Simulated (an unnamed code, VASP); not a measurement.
Al: VASP beside the unnamed code

File INCAR:

```
SYSTEM = Al
  PREC = Accurate
  ENCUT = 520
  EDIFF = 1E-6
  ISMEAR = -1
  SIGMA = 0.08
  LREAL = .FALSE.
  LASPH = .TRUE.
  NELM = 100
  ALGO = Normal
  ISIF = 2
  LWAVE = .FALSE.
  LCHARG = .FALSE.
  LDIPOL = .TRUE.
  IDIPOL = 3
  DIPOL = 0.5 0.5 0.500
  GGA = PS
  NBANDS = 16
```

Contents of KPOINTS:

```
regular mesh
0
G
  14 14 1
  0 0 0
```

POSCAR

```
Al
1.0
    2.8394494519      0.0000000000      0.0000000000
    0.0000000000      2.8394494519      0.0000000000
    0.0000000000      0.0000000000     24.0312000000
Al
5
Direct
    0.0000000000      0.0000000000      0.3329010653
    0.5000000000      0.5000000000      0.4164505324
    0.0000000000      0.0000000000      0.5000000000
    0.5000000000      0.5000000000      0.5835494676
    0.0000000000      0.0000000000      0.6670989347
```

Input for the unnamed code:

```yaml
crystal:
  lattice:
    - [2.8394494519, 0.0, 0.0]
    - [0.0, 2.8394494519, 0.0]
    - [0.0, 0.0, 24.0312]
  atoms:
    - { symbol: Al, position: [0.0, 0.0, 0.3329010653] }
    - { symbol: Al, position: [0.5, 0.5, 0.4164505324] }
    - { symbol: Al, position: [0.0, 0.0, 0.5] }
    - { symbol: Al, position: [0.5, 0.5, 0.5835494676] }
    - { symbol: Al, position: [0.0, 0.0, 0.6670989347] }
kpoints:
  mp_grid: { grid: [14, 14, 1] }
scf:
  occupations: { method: fermi_dirac, width: 0.08 }
hamiltonian:
  xc: pbesol
  pseudopotentials: { kind: all_electron, lapw: { basis_error: 0.001 } }
output:
  forces: true
  stress: true
  eigenvalues: true
  populations: true
  dos: { projected: true, de: 0.2, e_range: [-14, 8] }
efield:
  axis: 3
  amplitude: 0
  dipole_correction: true
```

Alike in both runs: task single point; functional PBEsol; k mesh 14 × 14 × 1; occupations fermi-dirac, width 0.08 eV; no spin polarisation.

|  | VASP | unnamed code |
| --- | --- | --- |
| version | VASP 6.6.1 | unnamed code |
| potentials or method | VASP PAW PBE potentials, release 64 (Al), cutoff 520 eV | all-electron LAPW, scalar-relativistic |

|  | VASP | unnamed code | unnamed code less VASP |
| --- | --- | --- | --- |
| rms of the force components (eV/Å) | 0.029 | 0.028 | -0.0012 |

VASP's potentials were made for PBE, not for PBEsol. Atom by atom the forces differ by 0.001 eV/Å (rms over components). The unnamed code ran all-electron here, and VASP with PAW potentials.

Time and hardware:

|  | VASP | unnamed code |
| --- | --- | --- |
| wall time | not given | 18 s |
| run on | 1 core | 2 threads |
| processor | Intel Xeon 6975P-C (Granite Rapids) | Arm Neoverse V2 |
| launch command | `mpirun -np 1 vasp_std > vasp.out` | `dft run input.yaml --threads 2 --pin off --max-ram 4096MiB --backend cpu --events-out ev --progress --plain --runs-dir out` |

Each run was timed once on a host shared with other jobs, which can slow it. A run may also have computed things that aren't shown. The unnamed code was a development build. These times show the scale of the cost.
